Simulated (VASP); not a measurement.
# P (R-3m) in VASP: a series of runs

P is run at these levels: r2SCAN; tasks: single point.

Everything below comes from runs of VASP 6.6.1. Logs are shortened: lines on timing, memory, paths and dates and some standing lists are left out, and cuts for length are marked.

## Step 1: The cell of the first run

Symmetry: R-3m, No. 166, trigonal system. The conventional cell has a = 3.451 Å, b = 3.451 Å, c = 9.389 Å, α = 90.00°, β = 90.00°, γ = 120.00°. Within 2.8 Å of P (site symmetry 3m) lie 3 P at 2.11 Å.

## Step 2: Single point, r2SCAN (atom 1 (P) moved by (+0.000, -0.450) A along [1 1 0] and z)

Contents of POSCAR:

```
P
1.0
    1.7257251780      0.9963478961      3.1296800121
   -1.7257251780      0.9963478961      3.1296800121
    0.0000000000     -1.9926957921      3.1296800121
P
2
Direct
    0.1791520275      0.1791520275      0.1791520275
    0.7729197500      0.7729197500      0.7729197500
```

Contents of INCAR.step1:

```
SYSTEM = P
ALGO = Normal ; EDIFF = 1E-4
ENCUT = 520 ; GGA = PE
ISMEAR = 0 ; LASPH = .True.
LCHARG = .False. ; LREAL = .False.
LWAVE = .True. ; NBANDS = 12
NELM = 80 ; PREC = Accurate
SIGMA = 0.15
```

Contents of INCAR.step2:

```
SYSTEM = P
ALGO = Normal ; EDIFF = 1E-6
ENCUT = 520 ; ISIF = 2
ISMEAR = 0 ; ISTART = 1
LASPH = .True. ; LCHARG = .True.
LELF = .True. ; LMIXTAU = .True.
LREAL = .False. ; LVHAR = .True.
LWAVE = .False. ; METAGGA = R2SCAN
NBANDS = 12 ; NELM = 80
PREC = Accurate ; SIGMA = 0.15
```

Contents of KPOINTS:

```
k-points
0
Gamma
  18 18 18
  0 0 0
```

Potentials or basis: VASP PAW PBE potentials, release 64 (P).

Launch:

```console
> cat potpaw_PBE.64/P/POTCAR > POTCAR
> cp INCAR.step1 INCAR
> mpirun -np 1 vasp_std > vasp.out
> cp INCAR.step2 INCAR
> mpirun -np 1 vasp_std > vasp.out
```

OUTCAR:

```text
SYSTEM = P
   EDIFF = 1E-6
   ENCUT = 520
   ISIF = 2
   ISMEAR = 0
   ISTART = 1
   LASPH = .True.
   LREAL = .False.
   METAGGA = R2SCAN
   NELM = 80
   PREC = Accurate

 ion  position               nearest neighbor table
   1  0.179  0.179  0.179-   2 2.11   2 2.11   2 2.11
   2  0.773  0.773  0.773-   1 2.11   1 2.11   1 2.11

  LATTYP: Found a trigonal (rhomboedric) cell.
 ALAT       =     3.7102201415
 COS(alpha) =     0.5673129383

  Lattice vectors:

 A1 = (   1.7257251780,   0.9963478961,   3.1296800121)
 A2 = (  -1.7257251780,   0.9963478961,   3.1296800121)
 A3 = (   0.0000000000,  -1.9926957921,   3.1296800121)

Analysis of symmetry for initial positions (statically):
=====================================================================
 Subroutine PRICEL returns:
 Original cell was already a primitive cell.

 Routine SETGRP: Setting up the symmetry group for a
 trigonal (rhombohedral) supercell.

 Subroutine GETGRP returns: Found 12 space group operations
 (whereof  6 operations were pure point group operations)
 out of a pool of 12 trial point group operations.

The static configuration has the point symmetry C_3v.
 The point group associated with its full space group is D_3d.

Analysis of symmetry for dynamics (positions and initial velocities):
=====================================================================
 Subroutine PRICEL returns:
 Original cell was already a primitive cell.

 Routine SETGRP: Setting up the symmetry group for a
 trigonal (rhombohedral) supercell.

 Subroutine GETGRP returns: Found 12 space group operations
 (whereof  6 operations were pure point group operations)
 out of a pool of 12 trial point group operations.

The dynamic configuration has the point symmetry C_3v.
 The point group associated with its full space group is D_3d.

 Subroutine INISYM returns: Found 12 space group operations
 (whereof  6 operations are pure point group operations),
 and found     1 'primitive' translations

----------------------------------------------------------------------------------------

                                     Primitive cell

  volume of cell :      32.2875

  direct lattice vectors                    reciprocal lattice vectors
     1.725725178  0.996347896  3.129680012     0.289733271  0.167277582  0.106507161
    -1.725725178  0.996347896  3.129680012    -0.289733271  0.167277582  0.106507161
     0.000000000 -1.992695792  3.129680012     0.000000000 -0.334555164  0.106507161

  length of vectors
     3.710220141  3.710220141  3.710220141     0.351099605  0.351099605  0.351099605

  position of ions in fractional coordinates (direct lattice)
     0.179152028  0.179152028  0.179152028
     0.772919750  0.772919750  0.772919750

  ion indices of the primitive-cell ions
   primitive index   ion index
                 1           1
                 2           2

----------------------------------------------------------------------------------------

 KPOINTS: k-points

Automatic generation of k-mesh.
 Grid dimensions read from file:
 generate k-points for:   18   18   18

 Generating k-lattice:

  Cartesian coordinates                     Fractional coordinates (reciprocal lattice)
     0.016096293  0.009293199  0.005917065     0.055555556  0.000000000  0.000000000
    -0.016096293  0.009293199  0.005917065     0.000000000  0.055555556  0.000000000
     0.000000000 -0.018586398  0.005917065    -0.000000000 -0.000000000  0.055555556

  Length of vectors
     0.019505534  0.019505534  0.019505534

  Shift w.r.t. Gamma in fractional coordinates (k-lattice)
     0.000000000  0.000000000  0.000000000

 Subroutine IBZKPT returns following result:
 ===========================================

 Found    580 irreducible k-points:

 Following reciprocal coordinates:
            Coordinates               Weight
  0.000000  0.000000  0.000000      1.000000
  0.055556 -0.000000  0.000000      6.000000
  0.111111 -0.000000  0.000000      6.000000
  0.166667 -0.000000 -0.000000      6.000000
  0.222222  0.000000  0.000000      6.000000
  0.277778 -0.000000 -0.000000      6.000000
[... 16 lines left out ...]
 -0.277778  0.055556  0.000000     12.000000
 -0.222222  0.055556  0.000000     12.000000
 [... further k-points ...]
   k-points           NKPTS =    580   k-points in BZ     NKDIM =    580   number of bands    NBANDS=     12
   number of dos      NEDOS =    301   number of ions     NIONS =      2
   total plane-waves  NPLWV =  21952
   dimension x,y,z NGX =    28 NGY =   28 NGZ =   28
   dimension x,y,z NGXF=    56 NGYF=   56 NGZF=   56
   ions per type =               2
   NGX,Y,Z   is equivalent  to a cutoff of  12.55, 12.55, 12.55 a.u.
   NGXF,Y,Z  is equivalent  to a cutoff of  25.09, 25.09, 25.09 a.u.
 SYSTEM =  P
   PREC   = accura    normal or accurate (medium, high low for compatibility)
   ISTART =      1    job   : 0-new  1-cont  2-samecut
   ICHARG =      0    charge: 1-file 2-atom 10-const
   ISPIN  =      1    spin polarized calculation?
   LNONCOLLINEAR =      F non collinear calculations
   LSORBIT =      F    spin-orbit coupling
   LASPH  =      T    aspherical Exc in radial PAW
   ENCUT  =  520.0 eV  38.22 Ry    6.18 a.u.   6.90  6.90  6.90*2*pi/ulx,y,z
   NELM   =     80;   NELMIN=  2; NELMDL=  0     # of ELM steps
   EDIFF  = 0.1E-05   stopping-criterion for ELM
   LREAL  =      F    real-space projection
   EDIFFG = 0.1E-04   stopping-criterion for IOM
   NSW    =      0    number of steps for IOM
   IBRION =     -1    ionic relax: 0-MD 1-quasi-New 2-CG
   NFREE  =      0    steps in history (QN), initial steepest desc. (CG)
   ISIF   =      2    stress and relaxation
   ISYM   =      2    0-nonsym 1-usesym 2-fastsym
   POTIM  = 0.5000    time-step for ionic-motion
   TEBEG  =    0.0;   TEEND  =   0.0 temperature during run
   PSTRESS=    0.0 pullay stress
   NELECT =      10.0000    total number of electrons
   NUPDOWN=      -1.0000    fix difference up-down
   EMIN   =  10.00;   EMAX   =-10.00  energy-range for DOS
   EFERMI =   0.00;   METHOD = LEGACY
   ISMEAR =     0;   SIGMA  =   0.15  broadening in eV -4-tet -1-fermi 0-gaus
   EFERMI_NEDOS =   21; number of points for ismear=-14 and -15
   IALGO  =     38    algorithm
   IMIX   =      4    mixing-type and parameters
     AMIX     =   0.40;   BMIX     =  1.00
     AMIX_MAG =   1.60;   BMIX_MAG =  1.00
  volume/ion in A,a.u.               =      16.14       108.94
  Fermi-wavevector in a.u.,A,eV,Ry     =   1.107636  2.093128 16.692396  1.226857
  Thomas-Fermi vector in A             =   2.244152
   LORBIT       =      0    0 simple, 1 ext, 2 COOP (PROOUT), +10 PAW based schemes
   METAGGA = R2SCAN    functional components
   LHFCALC =     F    Hartree Fock is set to
   AEXX    =    0.0000 exact exchange contribution
   IVDW    =     0    specifies the selected vdW correction
   LEPSILON=     F    determine dielectric tensor
   LRPA    =     F    only Hartree local field effects (RPA)
 non-spin polarized calculation
 Gauss-broadening in eV      SIGMA  =   0.15
  energy-cutoff  :      520.00
  volume of cell :       32.29
 maximum number of plane-waves:       886
   NGX = 13   NGY = 13   NGZ = 13

 number of electron      10.0000000 magnetization

 Free energy of the ion-electron system (eV)
  ---------------------------------------------------
  ext. energy  EPLUGINS =         0.00000000
  ---------------------------------------------------
  free energy    TOTEN  =       -16.92081078 eV

  energy without entropy =      -16.91173392  energy(sigma->0) =      -16.91627235

 E-fermi :   8.5694     XC(G=0): -11.1618

 val. band max:        8.5638723626   @ k =   0.4444   0.2778   0.2222
 cond. band min:       8.5765964336   @ k =   0.3333   0.2778   0.1667
 fundamental gap:      0.0127240711
 Fermi energy:         8.5694422952

 k-point     1 :       0.0000    0.0000    0.0000
  band No.  band energies     occupation
      1      -9.2822      2.00000
      2       4.0424      2.00000
      3       4.0424      2.00000
      4       5.2292      2.00000
      5       7.6375      2.00000
      6       8.6766      0.31245
      7      10.2810      0.00000
      8      10.2810      0.00000
      9      16.2263      0.00000
     10      16.2263      0.00000
     11      17.3900      0.00000
     12      18.4428      0.00000

 k-point     2 :       0.0556   -0.0000    0.0000
  band No.  band energies     occupation
      1      -9.2314      2.00000
      2       3.5985      2.00000
      3       3.9818      2.00000
      4       5.2971      2.00000
      5       7.6900      2.00000
      6       8.9486      0.00035
      7      10.3079      0.00000
      8      10.4194      0.00000
      9      15.6154      0.00000
     10      15.8695      0.00000
     11      17.7998      0.00000
     12      18.2528      0.00000

 k-point     3 :       0.1111   -0.0000    0.0000
  band No.  band energies     occupation
      1      -9.0794      2.00000
      2       2.6465      2.00000
      3       3.8185      2.00000
      4       5.3260      2.00000
      5       7.8226      2.00000
      6       9.3731      0.00000
      7      10.6152      0.00000
      8      10.8072      0.00000
      9      14.6691      0.00000
     10      15.2235      0.00000
     11      17.3093      0.00000
     12      19.1486      0.00000
[... 286 lines left out ...]
 k-point    23 :      -0.2778    0.0556    0.0000
  band No.  band energies     occupation
      1      -7.7907      2.00000
      2      -1.2771      2.00000
      3       2.7845      2.00000
      4       5.5550      2.00000
      5       7.8796      2.00000
      6       9.1703      0.00000
      7      11.7580      0.00000
      8      12.2606      0.00000
      9      14.0981      0.00000
     10      15.6018      0.00000
     11      16.7318      0.00000
     12      22.7559      0.00000

 k-point    24 :      -0.2222    0.0556    0.0000
  band No.  band energies     occupation
      1      -8.2684      2.00000
      2      -0.1724      2.00000
      3       3.0135      2.00000
      4       5.6003      2.00000
      5       7.8282      2.00000
      6       9.3761      0.00000
      7      11.9013      0.00000
      8      12.3349      0.00000
      9      13.4283      0.00000
     10      14.5908      0.00000
     11      16.7563      0.00000
     12      21.6728      0.00000

 [... further k-points ...]

------------------------ aborting loop because EDIFF is reached ----------------------------------------

  FORCE on cell =-STRESS in cart. coord.  units (eV):
  Direction    XX          YY          ZZ          XY          YZ          ZX
  --------------------------------------------------------------------------------------
  -------------------------------------------------------------------------------------
  Total        3.0372708      3.0372708      1.8326111      0.0000000      0.0000000      0.0000000
  in kB      150.7163127    150.7163127     90.9383504      0.0000000      0.0000000      0.0000000
  external PRESSURE =     130.7903252 kB  Pullay stress =       0.0000000 kB

 VOLUME and BASIS-vectors are now :
 -----------------------------------------------------------------------------
  energy-cutoff  :      520.00
  volume of cell :       32.29
      direct lattice vectors                 reciprocal lattice vectors
     1.725725178  0.996347896  3.129680012     0.289733271  0.167277582  0.106507161
    -1.725725178  0.996347896  3.129680012    -0.289733271  0.167277582  0.106507161
     0.000000000 -1.992695792  3.129680012     0.000000000 -0.334555164  0.106507161

 POSITION                                       TOTAL-FORCE (eV/Angst)
 -----------------------------------------------------------------------------------
      0.00000      0.00000      1.68207         0.000000      0.000000      3.180709
      0.00000      0.00000      7.25697         0.000000     -0.000000     -3.180709
 -----------------------------------------------------------------------------------
    total drift:                                0.000000      0.000000      0.000001

  FREE ENERGIE OF THE ION-ELECTRON SYSTEM (eV)
  ---------------------------------------------------
  free  energy   TOTEN  =       -16.9208107811 eV

  energy  without entropy=      -16.9117339231  energy(sigma->0) =      -16.91627235
```

Wall time 5.6 min (1 thread of Intel Xeon 6975P-C (Granite Rapids), shared host); peak memory 0.28 GiB.

Results:

```
Free energy            : -16.9208 eV
Pressure               : 13.1 GPa
Largest force          : 3.181 eV/Å
Band gap on the k mesh : zero (bands 5 and 6 overlap by 1.93 eV)
```

Forces in eV/Å, atoms in the order of the input:
```
P    0.000  0.000  3.181
P    0.000  0.000 -3.181
```

Levels at points of the mesh, in eV from the Fermi level:
| k point | band 3 | band 4 | band 5 | band 6 | band 7 | band 8 |
| --- | --- | --- | --- | --- | --- | --- |
| (0.00, 0.00, 0.00) | -4.53 | -3.34 | -0.93 | 0.11 | 1.71 | 1.71 |
| (0.50, 0.00, 0.00) | -5.91 | -3.33 | -0.50 | 0.03 | 2.46 | 3.17 |
| (0.50, 0.50, 0.00) | -6.75 | -5.41 | -3.98 | -1.08 | 7.66 | 10.01 |
| (0.50, 0.50, 0.50) | -4.67 | -4.67 | -0.56 | 0.41 | 0.41 | 3.87 |

Caveat: the cell differs from its parent crystal (atom 1 (P) moved by (+0.000, -0.450) A along [1 1 0] and z); the stress differs along the axes, from 9 to 15 GPa; the PAW data sets were made with another functional, which shifts forces and pressure a little.

## Step 3: Single point, r2SCAN (atom 1 (P) moved by (+0.000, +0.450) A along [1 1 0] and z)

Edit POSCAR of step 2 so:

```diff
@@ -8,3 +8,3 @@
 Direct
-    0.1791520275      0.1791520275      0.1791520275
+    0.2750084725      0.2750084725      0.2750084725
     0.7729197500      0.7729197500      0.7729197500
```

Contents of INCAR.step1:

```
SYSTEM = P
  ALGO = Normal
  EDIFF = 1E-4
  ENCUT = 520
  GGA = PE
  ISMEAR = 0
  LASPH = .True.
  LCHARG = .False.
  LREAL = .False.
  LWAVE = .True.
  NBANDS = 12
  NELM = 100
  PREC = Accurate
  SIGMA = 0.15
```

Contents of INCAR.step2:

```
SYSTEM = P
  ALGO = Normal
  EDIFF = 1E-6
  ENCUT = 520
  ISIF = 2
  ISMEAR = 0
  ISTART = 1
  LASPH = .True.
  LCHARG = .True.
  LELF = .True.
  LMIXTAU = .True.
  LREAL = .False.
  LVHAR = .True.
  LWAVE = .False.
  METAGGA = R2SCAN
  NBANDS = 12
  NELM = 100
  PREC = Accurate
  SIGMA = 0.15
```

KPOINTS is that of step 2.

Potentials or basis: VASP PAW PBE potentials, release 64 (P).

Launch:

```console
> cat potpaw_PBE.64/P/POTCAR > POTCAR
> cp INCAR.step1 INCAR
> mpirun -np 1 vasp_std > vasp.out
> cp INCAR.step2 INCAR
> mpirun -np 1 vasp_std > vasp.out
```

It took 7.8 min on 1 thread of Intel Xeon 6975P-C (Granite Rapids), shared host; peak memory 0.28 GiB.

Results (log left out):

```
Free energy            : -17.4031 eV
Pressure               : -9.8 GPa
Largest force          : 0.195 eV/Å
Band gap on the k mesh : zero (bands 5 and 6 overlap by 2.23 eV)
```

Forces in eV/Å, atoms in the order of the input:
```
P    0.000  0.000  0.195
P    0.000  0.000 -0.195
```

Stress tensor (GPa, compression positive):
```
 -4.45   0.00   0.00
  0.00  -4.45   0.00
  0.00   0.00 -20.46
```

Levels at points of the mesh, in eV from the Fermi level:
```csv
k point,band 3,band 4,band 5,band 6,band 7,band 8
"(0.00, 0.00, 0.00)",-2.97,-1.59,-1.59,4.57,4.57,4.71
"(0.50, 0.00, 0.00)",-1.88,-1.74,-1.14,-0.93,1.06,1.07
"(0.50, 0.50, 0.00)",-7.93,-5.57,-4.42,2.05,6.95,7.46
"(0.50, 0.50, 0.50)",-0.58,-0.58,-0.45,-0.45,2.37,2.45
```

Caveat: the cell differs from its parent crystal (atom 1 (P) moved by (+0.000, +0.450) A along [1 1 0] and z); the stress differs along the axes, from -20 to -4 GPa; the PAW data sets were made with another functional, which shifts forces and pressure a little.
